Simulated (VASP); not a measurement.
# GaAs3 (Pm-3m) in VASP: single point with PBE

Aim: the single point of GaAs3 with PBE.

Everything below comes from runs of VASP 6.6.1. Logs are shortened: lines on timing, memory, paths and dates and some standing lists are left out, and cuts for length are marked.

### Step 1. The cell of the first run

Symmetry: Pm-3m, No. 221, cubic system. Conventional cell: a = 4.281 Å, b = 4.281 Å, c = 4.281 Å, α = 90.00°, β = 90.00°, γ = 90.00°. Within 4.0 Å of Ga (site symmetry m-3m) lie 12 As at 3.03 Å. Within 4.0 Å of As (site symmetry 4/mmm) lie 4 Ga at 3.03 Å and 8 As at 3.03 Å.

The cell was built from a structure type or drawn by symmetry, and may not be a known phase.

### Step 2. Single point, PBE

INCAR

```
PREC = Accurate ; ENCUT = 500
EDIFF = 1E-6 ; ISMEAR = 0
SIGMA = 0.2 ; LREAL = F
LASPH = T ; NELM = 120
ALGO = Normal ; ISIF = 2
LWAVE = F ; LCHARG = T
GGA = PE ; LELF = T
LVHAR = T ; NBANDS = 22
GGA_COMPAT = F
```

KPOINTS

```
Automatic mesh
0
Gamma
  4 4 4
```

POSCAR

```
GaAs3
1.0
    4.2808125960      0.0000000000      0.0000000000
    0.0000000000      4.2808125960      0.0000000000
    0.0000000000      0.0000000000      4.2808125960
Ga As
1 3
Direct
    0.0000000000      0.0000000000      0.0000000000
    0.0000000000      0.5000000000      0.5000000000
    0.5000000000      0.0000000000      0.5000000000
    0.5000000000      0.5000000000      0.0000000000
```

Potentials or basis: VASP PAW PBE potentials, release 64 (Ga_d, As).

Run with:

```
cat potpaw_PBE.64/Ga_d/POTCAR potpaw_PBE.64/As/POTCAR > POTCAR
mpirun -np 1 vasp_std > vasp.out
```

OUTCAR:

```text
PREC = Accurate
   ENCUT = 500
   EDIFF = 1E-6
   ISMEAR = 0
   LREAL = F
   LASPH = T
   NELM = 120
   ISIF = 2
   GGA = PE

 ion  position               nearest neighbor table
   1  0.000  0.000  0.000-
   2  0.000  0.500  0.500-
   3  0.500  0.000  0.500-
   4  0.500  0.500  0.000-

  LATTYP: Found a simple cubic cell.
 ALAT       =     4.2808125960

  Lattice vectors:

 A1 = (   4.2808125960,   0.0000000000,   0.0000000000)
 A2 = (   0.0000000000,   4.2808125960,   0.0000000000)
 A3 = (   0.0000000000,   0.0000000000,   4.2808125960)

Analysis of symmetry for initial positions (statically):
=====================================================================
 Subroutine PRICEL returns:
 Original cell was already a primitive cell.

 Routine SETGRP: Setting up the symmetry group for a
 simple cubic supercell.

 Subroutine GETGRP returns: Found 48 space group operations
 (whereof 48 operations were pure point group operations)
 out of a pool of 48 trial point group operations.

The static configuration has the point symmetry O_h .

Analysis of symmetry for dynamics (positions and initial velocities):
=====================================================================
 Subroutine PRICEL returns:
 Original cell was already a primitive cell.

 Routine SETGRP: Setting up the symmetry group for a
 simple cubic supercell.

 Subroutine GETGRP returns: Found 48 space group operations
 (whereof 48 operations were pure point group operations)
 out of a pool of 48 trial point group operations.

The dynamic configuration has the point symmetry O_h .

 Subroutine INISYM returns: Found 48 space group operations
 (whereof 48 operations are pure point group operations),
 and found     1 'primitive' translations

----------------------------------------------------------------------------------------

                                     Primitive cell

  volume of cell :      78.4474

  direct lattice vectors                    reciprocal lattice vectors
     4.280812596  0.000000000  0.000000000     0.233600509  0.000000000  0.000000000
     0.000000000  4.280812596  0.000000000     0.000000000  0.233600509  0.000000000
     0.000000000  0.000000000  4.280812596     0.000000000  0.000000000  0.233600509

  length of vectors
[... 68 lines left out ...]
   LASPH  =      T    aspherical Exc in radial PAW
   ENCUT  =  500.0 eV  36.75 Ry    6.06 a.u.   7.80  7.80  7.80*2*pi/ulx,y,z
   NELM   =    120;   NELMIN=  2; NELMDL= -5     # of ELM steps
   EDIFF  = 0.1E-05   stopping-criterion for ELM
   LREAL  =      F    real-space projection
   EDIFFG = 0.1E-04   stopping-criterion for IOM
   NSW    =      0    number of steps for IOM
   IBRION =     -1    ionic relax: 0-MD 1-quasi-New 2-CG
   NFREE  =      0    steps in history (QN), initial steepest desc. (CG)
   ISIF   =      2    stress and relaxation
   ISYM   =      2    0-nonsym 1-usesym 2-fastsym
   POTIM  = 0.5000    time-step for ionic-motion
   TEBEG  =    0.0;   TEEND  =   0.0 temperature during run
   PSTRESS=    0.0 pullay stress
   NELECT =      28.0000    total number of electrons
   NUPDOWN=      -1.0000    fix difference up-down
   EMIN   =  10.00;   EMAX   =-10.00  energy-range for DOS
   EFERMI =   0.00;   METHOD = LEGACY
   ISMEAR =     0;   SIGMA  =   0.20  broadening in eV -4-tet -1-fermi 0-gaus
   EFERMI_NEDOS =   21; number of points for ismear=-14 and -15
   IALGO  =     38    algorithm
   IMIX   =      4    mixing-type and parameters
     AMIX     =   0.40;   BMIX     =  1.00
     AMIX_MAG =   1.60;   BMIX_MAG =  1.00
  volume/ion in A,a.u.               =      19.61       132.35
  Fermi-wavevector in a.u.,A,eV,Ry     =   1.161274  2.194489 18.348230  1.348557
  Thomas-Fermi vector in A             =   2.297848
   LORBIT       =      0    0 simple, 1 ext, 2 COOP (PROOUT), +10 PAW based schemes
   GGA     = PE    functional components
   LHFCALC =     F    Hartree Fock is set to
   AEXX    =    0.0000 exact exchange contribution
   IVDW    =     0    specifies the selected vdW correction
   LEPSILON=     F    determine dielectric tensor
   LRPA    =     F    only Hartree local field effects (RPA)
 non-spin polarized calculation
 Gauss-broadening in eV      SIGMA  =   0.20
  energy-cutoff  :      500.00
  volume of cell :       78.45
 maximum number of plane-waves:      2012
 NGX is ok and might be reduce to    32
   NGX = 15   NGY = 15   NGZ = 15

 number of electron      28.0000004 magnetization

 Free energy of the ion-electron system (eV)
  ---------------------------------------------------
  ext. energy  EPLUGINS =         0.00000000
  ---------------------------------------------------
  free energy    TOTEN  =       -15.62390025 eV

  energy without entropy =      -15.58879378  energy(sigma->0) =      -15.60634702

 E-fermi :   5.7448     XC(G=0): -10.6796

 val. band max:        5.6832639521   @ k =   0.5000   0.2500   0.2500
 cond. band min:       6.1982272492   @ k =   0.2500   0.2500   0.2500
 fundamental gap:      0.5149632971
 Fermi energy:         5.7447637905

 k-point     1 :       0.0000    0.0000    0.0000
  band No.  band energies     occupation
      1      -8.9819      2.00000
      2      -8.9819      2.00000
      3      -8.9619      2.00000
      4      -8.9619      2.00000
      5      -8.9619      2.00000
      6      -8.2879      2.00000
[... 239 lines left out ...]
     21      13.5172      0.00000
     22      15.9284      0.00000

------------------------ aborting loop because EDIFF is reached ----------------------------------------

  FORCE on cell =-STRESS in cart. coord.  units (eV):
  Direction    XX          YY          ZZ          XY          YZ          ZX
  --------------------------------------------------------------------------------------
  -------------------------------------------------------------------------------------
  Total        0.1125345      0.1125345      0.1125345      0.0000000      0.0000000      0.0000000
  in kB        2.2983572      2.2983572      2.2983572      0.0000000      0.0000000      0.0000000
  external PRESSURE =       2.2983572 kB  Pullay stress =       0.0000000 kB

 VOLUME and BASIS-vectors are now :
 -----------------------------------------------------------------------------
  energy-cutoff  :      500.00
  volume of cell :       78.45
      direct lattice vectors                 reciprocal lattice vectors
     4.280812596  0.000000000  0.000000000     0.233600509  0.000000000  0.000000000
     0.000000000  4.280812596  0.000000000     0.000000000  0.233600509  0.000000000
     0.000000000  0.000000000  4.280812596     0.000000000  0.000000000  0.233600509

 POSITION                                       TOTAL-FORCE (eV/Angst)
 -----------------------------------------------------------------------------------
      0.00000      0.00000      0.00000         0.000000      0.000000      0.000000
      0.00000      2.14041      2.14041         0.000000      0.000000      0.000000
      2.14041      0.00000      2.14041         0.000000      0.000000      0.000000
      2.14041      2.14041      0.00000         0.000000      0.000000      0.000000
 -----------------------------------------------------------------------------------
    total drift:                               -0.000000     -0.000000     -0.000000

  FREE ENERGIE OF THE ION-ELECTRON SYSTEM (eV)
  ---------------------------------------------------
  free  energy   TOTEN  =       -15.6239002497 eV

  energy  without entropy=      -15.5887937837  energy(sigma->0) =      -15.60634702
```

OSZICAR:

```text
N       E                     dE             d eps       ncg     rms          rms(c)
DAV:   1     0.157046144509E+03    0.15705E+03   -0.12507E+04   456   0.146E+03
DAV:   2     0.242852859817E+00   -0.15680E+03   -0.14928E+03   490   0.339E+02
DAV:   3    -0.152939611596E+02   -0.15537E+02   -0.15185E+02   566   0.843E+01
DAV:   4    -0.156692587641E+02   -0.37530E+00   -0.37460E+00   500   0.132E+01
DAV:   5    -0.156753785407E+02   -0.61198E-02   -0.61088E-02   576   0.163E+00    0.331E+00
DAV:   6    -0.156364051400E+02    0.38973E-01   -0.53929E-02   598   0.333E+00    0.193E+00
DAV:   7    -0.156239476752E+02    0.12457E-01   -0.26726E-02   598   0.118E+00    0.238E-01
DAV:   8    -0.156238796962E+02    0.67979E-04   -0.22926E-03   566   0.520E-01    0.568E-02
DAV:   9    -0.156238999312E+02   -0.20235E-04   -0.13919E-04   518   0.895E-02    0.213E-02
DAV:  10    -0.156239002497E+02   -0.31848E-06   -0.89500E-06   532   0.324E-02
   1 F= -.15623900E+02 E0= -.15606347E+02  d E =-.351065E-01
```

stdout:

```text
POSCAR found type information on POSCAR GaAs
 POSCAR found :  2 types and       4 ions
 scaLAPACK will be used
 LDA part: xc-table for (Slater+PW92), standard interpolation
 POSCAR, INCAR and KPOINTS ok, starting setup
 FFT: planning ... GRIDC
 FFT: planning ... GRID_SOFT
 FFT: planning ... GRID
 WAVECAR not read
 entering main loop
```

Wall time 9.6 s (1 thread of Intel Xeon Platinum 8488C (Sapphire Rapids), shared host); peak memory 0.17 GiB.

Results:

```yaml
Free_energy: -15.6239 eV
Pressure: 0.2 GPa
Band_gap_on_the_k_mesh: zero (bands 14 and 15 overlap by 5.24 eV)
```

Caveat: the k points lie up to 0.37 Å⁻¹ apart, too coarse for converged energies and pressures of a metal.
